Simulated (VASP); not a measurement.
Set up this calculation in VASP 6.6.1, as the native input.

```
Task                   : single point
Functional             : PBE
Potentials or basis    : VASP PAW PBE potentials, release 64 (As, Al)
Cutoff                 : 500 eV
k mesh                 : 8 × 8 × 8
Occupations            : gaussian, width 0.025 eV
Spin                   : no spin polarisation
Dipole correction      : no
Further INCAR settings : ALGO = Normal; EDIFF = 1e-06; NBANDS = 11
```

The structure of AlAs lies in POSCAR:

```
AlAs
1.0
    0.0000000000      2.8304000000      2.8304000000
    2.8304000000      0.0000000000      2.8304000000
    2.8304000000      2.8304000000      0.0000000000
As Al
1 1
Direct
    0.7500000000      0.7500000000      0.7500000000
    0.0000000000      0.0000000000      0.0000000000
```

The input as run:

INCAR

```
SYSTEM = AlAs
PREC = Accurate
ENCUT = 500
EDIFF = 1E-6
ISMEAR = 0
SIGMA = 0.025
LREAL = .FALSE.
LASPH = .TRUE.
NELM = 120
ALGO = Normal
ISIF = 2
LWAVE = .FALSE.
LCHARG = .FALSE.
GGA = PE
NBANDS = 11
GGA_COMPAT = .FALSE.
```

KPOINTS

```
regular mesh
0
G
  8 8 8
  0 0 0
```

Potentials or basis: VASP PAW PBE potentials, release 64 (As, Al).

The run is started by

```bash
$ cat potpaw_PBE.64/As/POTCAR potpaw_PBE.64/Al/POTCAR > POTCAR
$ mpirun -np 1 vasp_std > vasp.out
```

It gave:

The pressure is 2.8 GPa and the band gap on the k mesh is 1.43 eV (least direct gap 2.06 eV).

It took 10 s on 1 thread of Intel(R) Xeon(R) Platinum 8488C (Sapphire Rapids), with other jobs on the host, peak memory 0.17 GiB.
